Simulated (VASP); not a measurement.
Here is a VASP 6.6.1 calculation.

The input INCAR:

```
SYSTEM = CdSiN2
PREC = Accurate
ENCUT = 600
EDIFF = 1E-6
ISMEAR = 0
SIGMA = 0.01
LREAL = .FALSE.
LASPH = .TRUE.
NELM = 120
ALGO = Normal
ISIF = 2
LWAVE = .FALSE.
LCHARG = .FALSE.
GGA = PE
NBANDS = 21
GGA_COMPAT = .FALSE.
```

KPOINTS

```
Automatic mesh
0
G
  8 8 1
  0 0 0
```

File POSCAR:

```
CdSiN2
1.0
    3.0339884445      0.0000000000      0.0000000000
    0.0000000000      3.0339884445      0.0000000000
    0.0000000000      0.0000000000      5.1102333328
Cd N Si
1 2 1
Direct
    0.0000000000      0.0000000000      0.0000000000
    0.0000000000      0.5000000000      0.3197391373
    0.5000000000      0.0000000000      0.6802608627
    0.5000000000      0.5000000000      0.5000000000
```

Potentials or basis: VASP PAW PBE potentials, release 64 (Cd, N, Si).

Run with:

```console
$ cat potpaw_PBE.64/Cd/POTCAR potpaw_PBE.64/N/POTCAR potpaw_PBE.64/Si/POTCAR > POTCAR
$ mpirun -np 1 vasp_std > vasp.out
```

Problem. Estimate the pressure.

Solution. 4.6 GPa.

Problem. What does it give for the band gap on the k mesh?

Solution. 1.30 eV.

Forces in eV/Å, atoms in the order of the input:
```
Cd   0.000  0.000  0.000
N    0.000  0.000  0.002
N    0.000  0.000 -0.002
Si   0.000  0.000  0.000
```

Caveat: the k points lie up to 1.23 Å⁻¹ apart, too coarse for converged energies, forces and pressures.

The PBE single point behind this (4 atoms in its input) took 31 s of wall time on one MPI rank of Intel Xeon 8481C. The host was shared with other jobs, which can slow a run.
